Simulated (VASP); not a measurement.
# WSe2 in VASP: single point with PBEsol+D3(BJ)

Aim: the single point of WSe2 with PBEsol+D3(BJ).

All numbers are computed with VASP 6.6.1; they aren't measurements. Logs are shortened: lines on timing, memory, paths and dates and some standing lists are left out, and cuts for length are marked.

### Step 1. The cell of the first run

The cell holds a slab with vacuum, 3 atoms: a = 3.265 Å, b = 3.265 Å, c = 26.160 Å, α = 90.00°, β = 90.00°, γ = 120.00°.

### Step 2. Single point, PBEsol+D3(BJ)

Input file INCAR:

```
SYSTEM = WSe2
PREC     = Accurate       ! precision mode
ENCUT    = 400            ! plane-wave cutoff, eV
EDIFF    = 1E-6           ! SCF threshold, eV
ISMEAR   = 0              ! smearing method
SIGMA    = 0.04           ! smearing width, eV
LREAL    = .FALSE.        ! projectors in reciprocal space
LASPH    = .TRUE.         ! aspherical terms in the spheres
NELM     = 120            ! most SCF steps
ALGO     = Normal         ! electronic algorithm
ISIF     = 2              ! what is computed and relaxed
LWAVE    = .FALSE.        ! write WAVECAR
LCHARG   = .FALSE.        ! write CHGCAR
LDIPOL   = .TRUE.       
IDIPOL   = 3            
DIPOL    = 0.5 0.5 0.364
GGA      = PS             ! functional
IVDW     = 12             ! dispersion correction
NBANDS   = 20             ! bands
GGA_COMPAT= .FALSE.      
NELMDL   = -8
```

Input file KPOINTS:

```
regular mesh
0
G
  12 12 1
  0 0 0
```

Input file POSCAR:

```
WSe2
1.0
    3.2646163378      0.0000000000      0.0000000000
   -1.6323081689      2.8272406822      0.0000000000
    0.0000000000      0.0000000000     26.1600000000
Se W
2 1
Direct
    0.6666666667      0.3333333333      0.3000978498
    0.6666666667      0.3333333333      0.4276189155
    0.3333333333      0.6666666667      0.3639737810
```

Potentials or basis: VASP PAW PBE potentials, release 64 (Se, W_sv).

Command:

```
> cat potpaw_PBE.64/Se/POTCAR potpaw_PBE.64/W_sv/POTCAR > POTCAR
> mpirun -np 1 vasp_std > vasp.out
```

OUTCAR:

```text
SYSTEM = WSe2
   PREC = Accurate
   ENCUT = 400
   EDIFF = 1E-6
   ISMEAR = 0
   LREAL = .FALSE.
   LASPH = .TRUE.
   NELM = 120
   ISIF = 2
   GGA = PS
   IVDW = 12
   NELMDL = -8
 IVDW          = 12

 ion  position               nearest neighbor table
   1  0.667  0.333  0.300-   3 2.52   3 2.52   3 2.52
   2  0.667  0.333  0.428-   3 2.51   3 2.51   3 2.51
   3  0.333  0.667  0.364-   2 2.51   2 2.51   2 2.51   1 2.52   1 2.52   1 2.52

  LATTYP: Found a hexagonal cell.
 ALAT       =     3.2646163378
 C/A-ratio  =     8.0131927593

  Lattice vectors:

 A1 = (   3.2646163378,   0.0000000000,   0.0000000000)
 A2 = (  -1.6323081689,   2.8272406822,   0.0000000000)
 A3 = (   0.0000000000,   0.0000000000,  26.1600000000)

Analysis of symmetry for initial positions (statically):
=====================================================================
 Subroutine PRICEL returns:
 Original cell was already a primitive cell.

 Routine SETGRP: Setting up the symmetry group for a
 hexagonal supercell.

 Subroutine GETGRP returns: Found  6 space group operations
 (whereof  6 operations were pure point group operations)
 out of a pool of 24 trial point group operations.

The static configuration has the point symmetry C_3v.

Analysis of symmetry for dynamics (positions and initial velocities):
=====================================================================
 Subroutine PRICEL returns:
 Original cell was already a primitive cell.

 Routine SETGRP: Setting up the symmetry group for a
 hexagonal supercell.

 Subroutine GETGRP returns: Found  6 space group operations
 (whereof  6 operations were pure point group operations)
 out of a pool of 24 trial point group operations.

The dynamic configuration has the point symmetry C_3v.

 Subroutine INISYM returns: Found  6 space group operations
 (whereof  6 operations are pure point group operations),
 and found     1 'primitive' translations

----------------------------------------------------------------------------------------

                                     Primitive cell

  volume of cell :     241.4530

  direct lattice vectors                    reciprocal lattice vectors
     3.264616338  0.000000000  0.000000000     0.306314708  0.176850879  0.000000000
    -1.632308169  2.827240682  0.000000000     0.000000000  0.353701758  0.000000000
     0.000000000  0.000000000 26.160000000     0.000000000  0.000000000  0.038226300

  length of vectors
     3.264616338  3.264616338 26.160000000     0.353701758  0.353701758  0.038226300

  position of ions in fractional coordinates (direct lattice)
     0.666666667  0.333333333  0.300097850
     0.666666667  0.333333333  0.427618915
     0.333333333  0.666666667  0.363973781

  ion indices of the primitive-cell ions
   primitive index   ion index
                 1           1
                 2           2
                 3           3

----------------------------------------------------------------------------------------

 KPOINTS: regular mesh

Automatic generation of k-mesh.
 Grid dimensions read from file:
 generate k-points for:   12   12    1

 Generating k-lattice:

  Cartesian coordinates                     Fractional coordinates (reciprocal lattice)
     0.025526226  0.014737573  0.000000000     0.083333333  0.000000000  0.000000000
     0.000000000  0.029475147  0.000000000     0.000000000  0.083333333  0.000000000
     0.000000000  0.000000000  0.038226300     0.000000000  0.000000000  1.000000000

  Length of vectors
     0.029475147  0.029475147  0.038226300

  Shift w.r.t. Gamma in fractional coordinates (k-lattice)
     0.000000000  0.000000000  0.000000000

 Subroutine IBZKPT returns following result:
 ===========================================

 Found     19 irreducible k-points:

 Following reciprocal coordinates:
            Coordinates               Weight
  0.000000  0.000000  0.000000      1.000000
  0.083333 -0.000000  0.000000      6.000000
  0.166667  0.000000  0.000000      6.000000
  0.250000  0.000000  0.000000      6.000000
  0.333333  0.000000  0.000000      6.000000
  0.416667  0.000000  0.000000      6.000000
[... 11 lines left out ...]
  0.333333  0.250000  0.000000     12.000000
  0.333333  0.333333  0.000000      2.000000
   k-points           NKPTS =     19   k-points in BZ     NKDIM =     19   number of bands    NBANDS=     20
   number of dos      NEDOS =    301   number of ions     NIONS =      3
   total plane-waves  NPLWV = 103680
   dimension x,y,z NGX =    24 NGY =   24 NGZ =  180
   dimension x,y,z NGXF=    48 NGYF=   48 NGZF=  360
   ions per type =               2   1
   NGX,Y,Z   is equivalent  to a cutoff of  12.22, 12.22, 11.44 a.u.
   NGXF,Y,Z  is equivalent  to a cutoff of  24.44, 24.44, 22.88 a.u.
 SYSTEM =  WSe2
   PREC   = accura    normal or accurate (medium, high low for compatibility)
   ISTART =      0    job   : 0-new  1-cont  2-samecut
   ICHARG =      2    charge: 1-file 2-atom 10-const
   ISPIN  =      1    spin polarized calculation?
   LNONCOLLINEAR =      F non collinear calculations
   LSORBIT =      F    spin-orbit coupling
   LASPH  =      T    aspherical Exc in radial PAW
   ENCUT  =  400.0 eV  29.40 Ry    5.42 a.u.   5.32  5.32 42.66*2*pi/ulx,y,z
   NELM   =    120;   NELMIN=  2; NELMDL= -8     # of ELM steps
   EDIFF  = 0.1E-05   stopping-criterion for ELM
   LREAL  =      F    real-space projection
   EDIFFG = 0.1E-04   stopping-criterion for IOM
   NSW    =      0    number of steps for IOM
   IBRION =     -1    ionic relax: 0-MD 1-quasi-New 2-CG
   NFREE  =      0    steps in history (QN), initial steepest desc. (CG)
   ISIF   =      2    stress and relaxation
   ISYM   =      2    0-nonsym 1-usesym 2-fastsym
   POTIM  = 0.5000    time-step for ionic-motion
   TEBEG  =    0.0;   TEEND  =   0.0 temperature during run
   PSTRESS=    0.0 pullay stress
   NELECT =      26.0000    total number of electrons
   NUPDOWN=      -1.0000    fix difference up-down
   EMIN   =  10.00;   EMAX   =-10.00  energy-range for DOS
   EFERMI =   0.00;   METHOD = LEGACY
   ISMEAR =     0;   SIGMA  =   0.04  broadening in eV -4-tet -1-fermi 0-gaus
   EFERMI_NEDOS =   21; number of points for ismear=-14 and -15
   IALGO  =     38    algorithm
   IMIX   =      4    mixing-type and parameters
     AMIX     =   0.40;   BMIX     =  1.00
     AMIX_MAG =   1.60;   BMIX_MAG =  1.00
  volume/ion in A,a.u.               =      80.48       543.14
  Fermi-wavevector in a.u.,A,eV,Ry     =   0.778852  1.471817  8.253441  0.606611
  Thomas-Fermi vector in A             =   1.881834
   LORBIT       =      0    0 simple, 1 ext, 2 COOP (PROOUT), +10 PAW based schemes
   GGA     = PS    functional components
   LHFCALC =     F    Hartree Fock is set to
   AEXX    =    0.0000 exact exchange contribution
   IVDW    =    12    specifies the selected vdW correction
   LEPSILON=     F    determine dielectric tensor
   LRPA    =     F    only Hartree local field effects (RPA)
 non-spin polarized calculation
 Gauss-broadening in eV      SIGMA  =   0.04
  energy-cutoff  :      400.00
  volume of cell :      241.45
 maximum number of plane-waves:      4417
 NGX is ok and might be reduce to    24
   NGX = 11   NGY = 11   NGZ = 85

 dipolmoment           0.000000      0.000000     -0.000000 electrons x Angstroem

 number of electron      26.0000005 magnetization

 dipolmoment           0.000000      0.000000      0.000292 electrons x Angstroem

 Free energy of the ion-electron system (eV)
  ---------------------------------------------------
  ext. energy  EPLUGINS =         0.00000000
  ---------------------------------------------------
  free energy    TOTEN  =       -23.23171888 eV

  energy without entropy =      -23.23171888  energy(sigma->0) =      -23.23171888

 E-fermi :  -2.1736     XC(G=0):  -3.1069

 val. band max:       -2.3847034204   @ k =   0.3333   0.3333   0.0000
 cond. band min:      -0.6869162413   @ k =   0.3333   0.3333   0.0000
 fundamental gap:      1.6977871791
 Fermi energy:        -2.1736369466

 k-point     1 :       0.0000    0.0000    0.0000
  band No.  band energies     occupation
      1     -76.3122      2.00000
      2     -40.5843      2.00000
      3     -40.4296      2.00000
      4     -40.4296      2.00000
      5     -17.3219      2.00000
      6     -15.9995      2.00000
[... 12 lines left out ...]
     19       2.4618      0.00000
     20       2.7970      0.00000

 k-point     2 :       0.0833   -0.0000    0.0000
  band No.  band energies     occupation
      1     -76.3115      2.00000
      2     -40.5810      2.00000
      3     -40.4471      2.00000
      4     -40.4337      2.00000
      5     -17.2125      2.00000
      6     -15.9451      2.00000
[... 12 lines left out ...]
     19       2.6022      0.00000
     20       2.9892      0.00000

 k-point     3 :       0.1667    0.0000    0.0000
  band No.  band energies     occupation
      1     -76.3093      2.00000
      2     -40.5718      2.00000
      3     -40.4946      2.00000
      4     -40.4448      2.00000
      5     -16.8986      2.00000
      6     -15.7896      2.00000
[... 12 lines left out ...]
     19       2.9997      0.00000
     20       3.4113      0.00000

 k-point     4 :       0.2500    0.0000    0.0000
  band No.  band energies     occupation
      1     -76.3064      2.00000
      2     -40.5593      2.00000
      3     -40.5587      2.00000
      4     -40.4599      2.00000
      5     -16.4253      2.00000
      6     -15.5574      2.00000
[... 12 lines left out ...]
     19       3.6169      0.00000
     20       4.0312      0.00000

 k-point     5 :       0.3333    0.0000    0.0000
  band No.  band energies     occupation
      1     -76.3034      2.00000
      2     -40.6221      2.00000
      3     -40.5466      2.00000
      4     -40.4750      2.00000
      5     -15.8784      2.00000
      6     -15.2963      2.00000
[... 12 lines left out ...]
     19       4.3190      0.00000
     20       4.3226      0.00000

 k-point     6 :       0.4167    0.0000    0.0000
  band No.  band energies     occupation
      1     -76.3013      2.00000
      2     -40.6681      2.00000
      3     -40.5374      2.00000
      4     -40.4860      2.00000
      5     -15.4058      2.00000
      6     -15.0809      2.00000
[... 12 lines left out ...]
     19       4.5677      0.00000
     20       4.6285      0.00000

 k-point     7 :       0.5000    0.0000    0.0000
  band No.  band energies     occupation
      1     -76.3005      2.00000
      2     -40.6849      2.00000
      3     -40.5340      2.00000
      4     -40.4900      2.00000
      5     -15.2101      2.00000
      6     -14.9955      2.00000
[... 12 lines left out ...]
     19       4.7129      0.00000
     20       4.8160      0.00000
[... 162 lines left out ...]
 k-point    15 :       0.3333    0.1667    0.0000
  band No.  band energies     occupation
      1     -76.3005      2.00000
      2     -40.6530      2.00000
      3     -40.5340      2.00000
      4     -40.5229      2.00000
      5     -15.2427      2.00000
      6     -14.9893      2.00000
[... 12 lines left out ...]
     19       5.2558      0.00000
     20       5.4985      0.00000

 k-point    16 :       0.4167    0.1667    0.0000
  band No.  band energies     occupation
      1     -76.2998      2.00000
      2     -40.6641      2.00000
      3     -40.5311      2.00000
      4     -40.5298      2.00000
      5     -15.0707      2.00000
      6     -14.9106      2.00000
[... 12 lines left out ...]
     19       5.7006      0.00000
     20       6.0032      0.00000

 k-point    17 :       0.2500    0.2500    0.0000
  band No.  band energies     occupation
      1     -76.3005      2.00000
      2     -40.6379      2.00000
      3     -40.5383      2.00000
      4     -40.5340      2.00000
      5     -15.2533      2.00000
      6     -14.9872      2.00000
[... 12 lines left out ...]
     19       5.1089      0.00000
     20       5.5064      0.00000

 k-point    18 :       0.3333    0.2500    0.0000
  band No.  band energies     occupation
      1     -76.2994      2.00000
      2     -40.6410      2.00000
      3     -40.5639      2.00000
      4     -40.5294      2.00000
      5     -14.9898      2.00000
      6     -14.8594      2.00000
[... 12 lines left out ...]
     19       4.8063      0.00000
     20       6.1058      0.00000

 k-point    19 :       0.3333    0.3333    0.0000
  band No.  band energies     occupation
      1     -76.2991      2.00000
      2     -40.6212      2.00000
      3     -40.5943      2.00000
      4     -40.5277      2.00000
      5     -14.8948      2.00000
      6     -14.8087      2.00000
[... 12 lines left out ...]
     19       4.1680      0.00000
     20       6.3472      0.00000

------------------------ aborting loop because EDIFF is reached ----------------------------------------

 vacuum level on the upper side and lower side of the slab       (xc-potential included)        -0.007        -0.012

 Edisp (eV)   -0.86433

 E8    (eV) :    -0.6028

  FORCE on cell =-STRESS in cart. coord.  units (eV):
  Direction    XX          YY          ZZ          XY          YZ          ZX
  --------------------------------------------------------------------------------------
  -------------------------------------------------------------------------------------
  Total      -0.45256    -0.45256     0.38855     0.00000     0.00000     0.00000
  in kB      -3.00298    -3.00298     2.57825     0.00000     0.00000     0.00000
  external pressure =       -1.14 kB  Pullay stress =        0.00 kB

 VOLUME and BASIS-vectors are now :
 -----------------------------------------------------------------------------
  energy-cutoff  :      400.00
  volume of cell :      241.45
      direct lattice vectors                 reciprocal lattice vectors
     3.264616338  0.000000000  0.000000000     0.306314708  0.176850879  0.000000000
    -1.632308169  2.827240682  0.000000000     0.000000000  0.353701758  0.000000000
     0.000000000  0.000000000 26.160000000     0.000000000  0.000000000  0.038226300

 POSITION                                       TOTAL-FORCE (eV/Angst)
 -----------------------------------------------------------------------------------
      1.63231      0.94241      7.85056         0.000000     -0.000000     -0.079572
      1.63231      0.94241     11.18651        -0.000000      0.000000      0.171905
     -0.00000      1.88483      9.52155         0.000000      0.000000     -0.092333
 -----------------------------------------------------------------------------------
    total drift:                                0.000000     -0.000000     -0.000019

  FREE ENERGIE OF THE ION-ELECTRON SYSTEM (eV)
  ---------------------------------------------------
  free  energy   TOTEN  =       -24.0960494662 eV

  energy  without entropy=      -24.0960494662  energy(sigma->0) =      -24.09604947

 vacuum level on the upper side and lower side of the slab         2.749         2.744
```

It took 3.9 min on 1 thread of Intel Xeon 8481C, shared host; peak memory 0.33 GiB.

What came out:

* Free energy: -24.0960 eV
* Largest force: 0.172 eV/Å
* Band gap on the k mesh: 1.70 eV
* Dispersion energy per atom: -0.288 eV

Forces on the atoms (eV/Å):
```
Se   0.000  0.000 -0.080
Se   0.000  0.000  0.172
W    0.000  0.000 -0.092
```

Caveat: the PAW data sets were made with another functional, which shifts forces and pressure a little; spin-orbit coupling is left out, which moves the levels of the heavy elements.
